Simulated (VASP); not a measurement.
Wanted: the native input for a VASP 6.6.1 run.

| Item | Value |
| --- | --- |
| Task | single point |
| Functional | PBE |
| Potentials or basis | VASP PAW PBE potentials, release 64 (Ti_sv, S) |
| Cutoff | 520 eV |
| k mesh | 5 × 6 × 1 |
| Occupations | gaussian, width 0.1 eV |
| Spin | no spin polarisation |
| Dipole correction | yes |
| Further INCAR settings | ALGO = Normal; EDIFF = 1e-06; NBANDS = 87 |

The structure of Ti12S lies in POSCAR:

```
Ti12S
1.0
    5.8763264169      0.0000000000      0.0000000000
    0.0000000000      4.6504654180      0.0000000000
    0.0000000000      0.0000000000     21.2842241737
Ti S
12 1
Direct
    0.0000000000      0.7500000000      0.1879326194
    0.5000000000      0.7500000000      0.1879326194
    0.2500000000      0.2500000000      0.2277825407
    0.7500000000      0.2500000000      0.2277825407
    0.2500000000      0.7500000000      0.3074823835
    0.7500000000      0.7500000000      0.3074823835
    0.0000000000      0.2500000000      0.3461291986
    0.5000000000      0.2500000000      0.3461291986
    0.0000000000      0.7500000000      0.4220680061
    0.5000000000      0.7500000000      0.4220680061
    0.2500000000      0.2500000000      0.4596937193
    0.7500000000      0.2500000000      0.4596937193
    0.4166666667      0.4166666667      0.5425771249
```

The input as run:

INCAR

```
SYSTEM = Ti12S
PREC     = Accurate       ! precision mode
ENCUT    = 520            ! plane-wave cutoff, eV
EDIFF    = 1E-6           ! SCF threshold, eV
ISMEAR   = 0              ! smearing method
SIGMA    = 0.1            ! smearing width, eV
LREAL    = .FALSE.        ! projectors in reciprocal space
LASPH    = .TRUE.         ! aspherical terms in the spheres
NELM     = 100            ! most SCF steps
ALGO     = Normal         ! electronic algorithm
ISIF     = 2              ! what is computed and relaxed
LWAVE    = .FALSE.        ! write WAVECAR
LCHARG   = .TRUE.         ! write CHGCAR
LDIPOL   = .TRUE.       
IDIPOL   = 3            
DIPOL    = 0.5 0.5 0.342
GGA      = PE             ! functional
LELF     = .TRUE.         ! ELF
LVHAR    = .TRUE.       
LVACPOTAV= .TRUE.       
NBANDS   = 87             ! bands
```

KPOINTS

```
regular mesh
0
G
  5 6 1
  0 0 0
```

Potentials or basis: VASP PAW PBE potentials, release 64 (Ti_sv, S).

Command:

```bash
$ cat potpaw_PBE.64/Ti_sv/POTCAR potpaw_PBE.64/S/POTCAR > POTCAR
$ mpirun -np 1 vasp_std > vasp.out
```

It gave:

| Property | Result |
| --- | --- |
| Largest force | 1.448 eV/Å |
| Band gap on the k mesh | zero (bands 75 and 76 overlap by 0.29 eV) |

It took 40 min on 1 thread of Intel(R) Xeon(R) Platinum 8488C (Sapphire Rapids), with other jobs on the host, peak memory 0.9 GiB.
